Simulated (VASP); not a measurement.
Here is a VASP 6.6.1 calculation.

Contents of POSCAR:

```
PbS
1.0
    4.1599053900      0.0000000000      0.0000000000
    0.0000000000      0.0000000000     -4.2793209400
   -2.0799526950      5.9912968650      0.0000000000
Pb S
2 2
Direct
    0.1305633500      0.2500000000      0.2611267000
    0.8694366500      0.7500000000      0.7388733000
    0.3473879574      0.2843840843      0.7077837298
    0.6452029100      0.7500000000      0.2904058200
```

INCAR.step1

```
ALGO     = Normal         # electronic algorithm
EDIFF    = 1E-5           # SCF threshold, eV
ENCUT    = 550            # plane-wave cutoff, eV
GGA      = PE             # functional
GGA_COMPAT= False        
ISMEAR   = 0              # smearing method
LASPH    = True           # aspherical terms in the spheres
LCHARG   = False          # write CHGCAR
LREAL    = False          # projectors in reciprocal space
LWAVE    = True           # write WAVECAR
NBANDS   = 28             # bands
NELM     = 120            # most SCF steps
PREC     = Accurate       # precision mode
SIGMA    = 0.05           # smearing width, eV
```

Contents of INCAR.step2:

```
ALGO     = Normal         # electronic algorithm
EDIFF    = 1E-6           # SCF threshold, eV
ENCUT    = 550            # plane-wave cutoff, eV
GGA_COMPAT= False        
ISIF     = 2              # what is computed and relaxed
ISMEAR   = 0              # smearing method
ISTART   = 1            
LASPH    = True           # aspherical terms in the spheres
LCHARG   = True           # write CHGCAR
LELF     = True           # ELF
LMIXTAU  = True         
LREAL    = False          # projectors in reciprocal space
LVHAR    = True         
LWAVE    = False          # write WAVECAR
METAGGA  = R2SCAN         # meta-GGA
NBANDS   = 28             # bands
NELM     = 120            # most SCF steps
PREC     = Accurate       # precision mode
SIGMA    = 0.05           # smearing width, eV
```

File KPOINTS:

```
k-points
0
Gamma
  8 8 8
```

Potentials or basis: VASP PAW PBE potentials, release 64 (Pb_d, S).

Command:

```bash
$ cat potpaw_PBE.64/Pb_d/POTCAR potpaw_PBE.64/S/POTCAR > POTCAR
$ cp INCAR.step1 INCAR
$ mpirun -np 1 vasp_std > vasp.out
$ cp INCAR.step2 INCAR
$ mpirun -np 1 vasp_std > vasp.out
```

Q: Estimate the largest force.

A: 0.207 eV/Å.

Q: Predict the pressure.

A: 0.2 GPa.

Q: What does it give for the band gap on the k mesh?

A: 1.40 eV (least direct gap 1.57 eV).

Forces in eV/Å, atoms in the order of the input:
```
Pb  -0.002 -0.046  0.012
Pb  -0.013  0.004 -0.029
S    0.046  0.034  0.199
S   -0.032  0.009 -0.182
```

Caveat: the PAW data sets were made with another functional, which shifts forces and pressure a little; spin-orbit coupling is left out, which moves the levels of the heavy elements. A k mesh can miss the band edges.

Time and hardware: the r2SCAN single point behind this (4 atoms in its input) took 79 min on one MPI rank of AMD EPYC 9755. The host was shared with other jobs, which can slow a run.
